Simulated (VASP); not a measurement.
# C (Fd-3m) in VASP: single point with PBE

Aim: the single point of C with PBE.

All numbers are computed with VASP 6.6.1; they aren't measurements. Logs are shortened: lines on timing, memory, paths and dates and some standing lists are left out, and cuts for length are marked.

### Step 1. The cell of the first run

The structure is cubic, space group Fd-3m (No. 227). The conventional cell has a = 3.567 Å, b = 3.567 Å, c = 3.567 Å, α = 90.00°, β = 90.00°, γ = 90.00°. Within 2.1 Å of C (site symmetry -43m) lie 4 C at 1.54 Å.

### Step 2. Single point, PBE

The input, INCAR:

```
SYSTEM = C
ALGO = Normal
EDIFF = 1E-7
ENCUT = 520
GGA = PE
ISIF = 2
ISMEAR = 0
ISYM = 0
LASPH = .True.
LCHARG = .False.
LREAL = .False.
LWAVE = .False.
NBANDS = 16
NELM = 100
PREC = Accurate
SIGMA = 0.05
```

The input, KPOINTS:

```
k-points
0
Gamma
  12 12 10
  0 0 0
```

The input, POSCAR:

```
C
1.0
    0.0000000000     -1.7834000000     -1.7834000000
   -1.7834000000      0.0000000000     -1.7834000000
    1.7834000000      1.7834000000     -3.5668000000
C
4
Direct
    0.7500000000      0.7500000000      0.7500000000
    0.2500000000      0.2500000000      0.2500000000
    0.3750000000      0.3750000000      0.8750000000
    0.8750000000      0.8750000000      0.3750000000
```

Potentials or basis: VASP PAW PBE potentials, release 64 (C).

Started as:

```
cat potpaw_PBE.64/C/POTCAR > POTCAR
mpirun -np 1 vasp_std > vasp.out
```

OUTCAR:

```text
SYSTEM = C
   EDIFF = 1E-7
   ENCUT = 520
   GGA = PE
   ISIF = 2
   ISMEAR = 0
   ISYM = 0
   LASPH = .True.
   LREAL = .False.
   NELM = 100
   PREC = Accurate

 ion  position               nearest neighbor table
   1  0.750  0.750  0.750-   3 1.54   3 1.54   3 1.54   4 1.54
   2  0.250  0.250  0.250-   4 1.54   4 1.54   3 1.54   4 1.54
   3  0.375  0.375  0.875-   1 1.54   2 1.54   1 1.54   1 1.54
   4  0.875  0.875  0.375-   1 1.54   2 1.54   2 1.54   2 1.54

IMPORTANT INFORMATION: All symmetrisations will be switched off!
NOSYMM: (Re-)initialisation of all symmetry stuff for point group C_1.

----------------------------------------------------------------------------------------

                                     Primitive cell

  volume of cell :      22.6885

  direct lattice vectors                    reciprocal lattice vectors
     0.000000000 -1.783400000 -1.783400000     0.140181675 -0.420545026 -0.140181675
    -1.783400000  0.000000000 -1.783400000    -0.420545026  0.140181675 -0.140181675
     1.783400000  1.783400000 -3.566800000     0.140181675  0.140181675 -0.140181675

  length of vectors
     2.522108467  2.522108467  4.368420007     0.464930020  0.464930020  0.242801784

  position of ions in fractional coordinates (direct lattice)
     0.750000000  0.750000000  0.750000000
     0.250000000  0.250000000  0.250000000
     0.375000000  0.375000000  0.875000000
     0.875000000  0.875000000  0.375000000

  ion indices of the primitive-cell ions
   primitive index   ion index
                 1           1
                 2           2
                 3           3
                 4           4

----------------------------------------------------------------------------------------

 KPOINTS: k-points

Automatic generation of k-mesh.
 Grid dimensions read from file:
 generate k-points for:   12   12   10

 Generating k-lattice:

  Cartesian coordinates                     Fractional coordinates (reciprocal lattice)
     0.011681806 -0.035045419 -0.011681806     0.083333333  0.000000000  0.000000000
    -0.035045419  0.011681806 -0.011681806     0.000000000  0.083333333  0.000000000
     0.014018168  0.014018168 -0.014018168     0.000000000  0.000000000  0.100000000

  Length of vectors
     0.038744168  0.038744168  0.024280178

  Shift w.r.t. Gamma in fractional coordinates (k-lattice)
     0.000000000  0.000000000  0.000000000

 -----------------------------------------------------------------------------
|                                                                             |
|           W    W    AA    RRRRR   N    N  II  N    N   GGGG   !!!           |
|           W    W   A  A   R    R  NN   N  II  NN   N  G    G  !!!           |
|           W    W  A    A  R    R  N N  N  II  N N  N  G       !!!           |
|           W WW W  AAAAAA  RRRRR   N  N N  II  N  N N  G  GGG   !            |
|           WW  WW  A    A  R   R   N   NN  II  N   NN  G    G                |
|           W    W  A    A  R    R  N    N  II  N    N   GGGG   !!!           |
|                                                                             |
|     Your reciprocal lattice and k-lattice belong to different lattice       |
|     classes:                                                                |
|                                                                             |
|        The reciprocal lattice is rhombohedral (trigonal),                   |
|        whereas your k-lattice is base-centered monoclinic.                  |
|                                                                             |
|     Results are often still useful ...                                      |
|                                                                             |
 -----------------------------------------------------------------------------

 WARNING: IBZKPT: internal override: KBLOWUP is changed to .FALSE.
      ... skipping the blow-up phase ...

 Subroutine IBZKPT returns following result:
 ===========================================

 Found    724 irreducible k-points:

 Following reciprocal coordinates:
            Coordinates               Weight
  0.000000  0.000000  0.000000      1.000000
  0.083333  0.000000  0.000000      2.000000
  0.166667  0.000000  0.000000      2.000000
  0.250000  0.000000  0.000000      2.000000
  0.333333  0.000000  0.000000      2.000000
  0.416667  0.000000  0.000000      2.000000
[... 16 lines left out ...]
  0.250000  0.166667  0.000000      2.000000
  0.333333  0.166667  0.000000      2.000000
 [... further k-points ...]
   k-points           NKPTS =    724   k-points in BZ     NKDIM =    724   number of bands    NBANDS=     16
   number of dos      NEDOS =    301   number of ions     NIONS =      4
   total plane-waves  NPLWV =  12800
   dimension x,y,z NGX =    20 NGY =   20 NGZ =   32
   dimension x,y,z NGXF=    40 NGYF=   40 NGZF=   64
   ions per type =               4
   NGX,Y,Z   is equivalent  to a cutoff of  13.18, 13.18, 12.18 a.u.
   NGXF,Y,Z  is equivalent  to a cutoff of  26.37, 26.37, 24.36 a.u.
 SYSTEM =  C
   PREC   = accura    normal or accurate (medium, high low for compatibility)
   ISTART =      0    job   : 0-new  1-cont  2-samecut
   ICHARG =      2    charge: 1-file 2-atom 10-const
   ISPIN  =      1    spin polarized calculation?
   LNONCOLLINEAR =      F non collinear calculations
   LSORBIT =      F    spin-orbit coupling
   LASPH  =      T    aspherical Exc in radial PAW
   ENCUT  =  520.0 eV  38.22 Ry    6.18 a.u.   4.69  4.69  8.12*2*pi/ulx,y,z
   NELM   =    100;   NELMIN=  2; NELMDL= -5     # of ELM steps
   EDIFF  = 0.1E-06   stopping-criterion for ELM
   LREAL  =      F    real-space projection
   EDIFFG = 0.1E-05   stopping-criterion for IOM
   NSW    =      0    number of steps for IOM
   IBRION =     -1    ionic relax: 0-MD 1-quasi-New 2-CG
   NFREE  =      0    steps in history (QN), initial steepest desc. (CG)
   ISIF   =      2    stress and relaxation
   ISYM   =      0    0-nonsym 1-usesym 2-fastsym
   POTIM  = 0.5000    time-step for ionic-motion
   TEBEG  =    0.0;   TEEND  =   0.0 temperature during run
   PSTRESS=    0.0 pullay stress
   NELECT =      16.0000    total number of electrons
   NUPDOWN=      -1.0000    fix difference up-down
   EMIN   =  10.00;   EMAX   =-10.00  energy-range for DOS
   EFERMI =   0.00;   METHOD = LEGACY
   ISMEAR =     0;   SIGMA  =   0.05  broadening in eV -4-tet -1-fermi 0-gaus
   EFERMI_NEDOS =   21; number of points for ismear=-14 and -15
   IALGO  =     38    algorithm
   IMIX   =      4    mixing-type and parameters
     AMIX     =   0.40;   BMIX     =  1.00
     AMIX_MAG =   1.60;   BMIX_MAG =  1.00
  volume/ion in A,a.u.               =       5.67        38.28
  Fermi-wavevector in a.u.,A,eV,Ry     =   1.457178  2.753668 28.890189  2.123369
  Thomas-Fermi vector in A             =   2.574010
   LORBIT       =      0    0 simple, 1 ext, 2 COOP (PROOUT), +10 PAW based schemes
   GGA     = PE    functional components
   LHFCALC =     F    Hartree Fock is set to
   AEXX    =    0.0000 exact exchange contribution
   IVDW    =     0    specifies the selected vdW correction
   LEPSILON=     F    determine dielectric tensor
   LRPA    =     F    only Hartree local field effects (RPA)
 non-spin polarized calculation
 Gauss-broadening in eV      SIGMA  =   0.05
  energy-cutoff  :      520.00
  volume of cell :       22.69
 maximum number of plane-waves:       625
   NGX =  9   NGY =  9   NGZ = 17

 number of electron      15.9999999 magnetization

 Free energy of the ion-electron system (eV)
  ---------------------------------------------------
  ext. energy  EPLUGINS =         0.00000000
  ---------------------------------------------------
  free energy    TOTEN  =       -36.37052789 eV

  energy without entropy =      -36.37052789  energy(sigma->0) =      -36.37052789

 E-fermi :   9.9305     XC(G=0): -13.2506

 val. band max:        9.7293509297   @ k =   0.0000   0.0000   0.0000
 cond. band min:      13.8931725514   @ k =  -0.3333  -0.3333   0.3000
 fundamental gap:      4.1638216217
 Fermi energy:         9.9305012696

 k-point     1 :       0.0000    0.0000    0.0000
  band No.  band energies     occupation
      1     -11.7473      2.00000
      2      -5.9717      2.00000
      3      -3.6422      2.00000
      4       6.9295      2.00000
      5       6.9295      2.00000
      6       9.7293      2.00000
[... 8 lines left out ...]
     15      23.0601      0.00000
     16      25.4270      0.00000

 k-point     2 :       0.0833    0.0000    0.0000
  band No.  band energies     occupation
      1     -11.5709      2.00000
      2      -5.8734      2.00000
      3      -3.4239      2.00000
      4       6.1448      2.00000
      5       6.6968      2.00000
      6       8.7949      2.00000
[... 8 lines left out ...]
     15      23.1871      0.00000
     16      25.4131      0.00000

 k-point     3 :       0.1667    0.0000    0.0000
  band No.  band energies     occupation
      1     -11.0437      2.00000
      2      -5.5640      2.00000
      3      -2.7979      2.00000
      4       4.2556      2.00000
      5       6.1419      2.00000
      6       6.8350      2.00000
[... 8 lines left out ...]
     15      23.2542      0.00000
     16      25.1710      0.00000

 k-point     4 :       0.2500    0.0000    0.0000
  band No.  band energies     occupation
      1     -10.1718      2.00000
      2      -5.0272      2.00000
      3      -1.8569      2.00000
      4       1.9870      2.00000
      5       4.6419      2.00000
      6       5.5266      2.00000
[... 8 lines left out ...]
     15      22.9946      0.00000
     16      24.5256      0.00000
[... 324 lines left out ...]
 k-point    22 :       0.1667    0.1667   -0.0000
  band No.  band energies     occupation
      1     -10.9802      2.00000
      2      -5.9937      2.00000
      3      -2.2822      2.00000
      4       4.7420      2.00000
      5       5.7637      2.00000
      6       5.9732      2.00000
[... 8 lines left out ...]
     15      23.7002      0.00000
     16      24.0164      0.00000

 k-point    23 :       0.2500    0.1667    0.0000
  band No.  band energies     occupation
      1     -10.4251      2.00000
      2      -5.7838      2.00000
      3      -1.5664      2.00000
      4       3.5534      2.00000
      5       4.6005      2.00000
      6       5.0277      2.00000
[... 8 lines left out ...]
     15      23.3448      0.00000
     16      23.6788      0.00000

 k-point    24 :       0.3333    0.1667    0.0000
  band No.  band energies     occupation
      1      -9.5292      2.00000
      2      -5.2883      2.00000
      3      -0.7072      2.00000
      4       1.9350      2.00000
      5       3.3480      2.00000
      6       4.1352      2.00000
[... 8 lines left out ...]
     15      22.7436      0.00000
     16      24.5184      0.00000

 [... further k-points ...]

------------------------ aborting loop because EDIFF is reached ----------------------------------------

  FORCE on cell =-STRESS in cart. coord.  units (eV):
  Direction    XX          YY          ZZ          XY          YZ          ZX
  --------------------------------------------------------------------------------------
  -------------------------------------------------------------------------------------
  Total        0.3449936      0.3449936      0.3451080      0.0000018      0.0000677      0.0000677
  in kB       24.3621346     24.3621346     24.3702123      0.0001302      0.0047773      0.0047774
  external PRESSURE =      24.3648272 kB  Pullay stress =       0.0000000 kB

 VOLUME and BASIS-vectors are now :
 -----------------------------------------------------------------------------
  energy-cutoff  :      520.00
  volume of cell :       22.69
      direct lattice vectors                 reciprocal lattice vectors
     0.000000000 -1.783400000 -1.783400000     0.140181675 -0.420545026 -0.140181675
    -1.783400000  0.000000000 -1.783400000    -0.420545026  0.140181675 -0.140181675
     1.783400000  1.783400000 -3.566800000     0.140181675  0.140181675 -0.140181675

 POSITION                                       TOTAL-FORCE (eV/Angst)
 -----------------------------------------------------------------------------------
      0.00000      0.00000     -5.35020        -0.000005     -0.000005     -0.000003
      0.00000      0.00000     -1.78340        -0.000005     -0.000005     -0.000003
      0.89170      0.89170     -4.45850         0.000005      0.000005      0.000003
     -0.89170     -0.89170     -4.45850         0.000005      0.000005      0.000003
 -----------------------------------------------------------------------------------
    total drift:                               -0.000000     -0.000000     -0.000000

  FREE ENERGIE OF THE ION-ELECTRON SYSTEM (eV)
  ---------------------------------------------------
  free  energy   TOTEN  =       -36.3705278863 eV

  energy  without entropy=      -36.3705278863  energy(sigma->0) =      -36.37052789
```

Wall time 5.4 min (1 thread of Intel Xeon 8481C, shared host); peak memory 0.28 GiB.

Results:

```
Free energy            : -36.3705 eV
Pressure               : 2.4 GPa
Band gap on the k mesh : 4.16 eV
```

A k mesh can miss the band edges.
